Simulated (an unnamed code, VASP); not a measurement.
**Ta2F in VASP and in the unnamed code**

```
Ta F
1.0
     3.22432    0.00000    0.00000
     0.00000    3.22432    0.00000
     0.00000    0.00000    5.31915
Ta F
2 1
Cartesian
  0.0000 0.0000 1.6656
  0.0000 0.0000 3.8080
  0.0000 0.0000 0.0546
```

Alike in both runs: task single point; functional PBE; k mesh 6 × 6 × 4; occupations gaussian, width 0.1 eV; no spin polarisation.

|  | VASP | unnamed code |
| --- | --- | --- |
| version | VASP 6.6.1 | unnamed code |
| potentials or method | VASP PAW PBE potentials, release 64 (Ta_pv, F) | scalar-relativistic, plane waves, PAW |
| plane-wave cutoff (eV) | 520 | 420 |
| valence electrons in the cell | 29 | 33 |

The unnamed code gave:

```
gap on the k mesh at the Fermi level (eV) : none
rms of the force components (eV/Å)        : 8.428
```

Question: What did VASP give for the same quantities?

Answer: gap on the k mesh at the Fermi level (eV): none; rms of the force components (eV/Å): 8.771.

Atom by atom the forces differ by 0.381 eV/Å (rms over components). A gap of «none» marks a metal or a gap that the smearing closes. VASP's potentials hold 29 valence electrons a cell and the unnamed code's 33, so a difference there can come from the potentials and not from the codes.

Neither program's run includes spin-orbit coupling.

Time and hardware:

- unnamed code: 2.9 s of wall time on 1 thread of an Intel Xeon Platinum 8488C (Sapphire Rapids), started by `dft run input.yaml --threads 1 --pin off --max-ram 2560MiB --backend cpu --events-out ev --progress --plain --runs-dir out`.

Each run was timed once on a shared host, so it is rough. A time includes anything else that the run computed. The unnamed code was a development build.
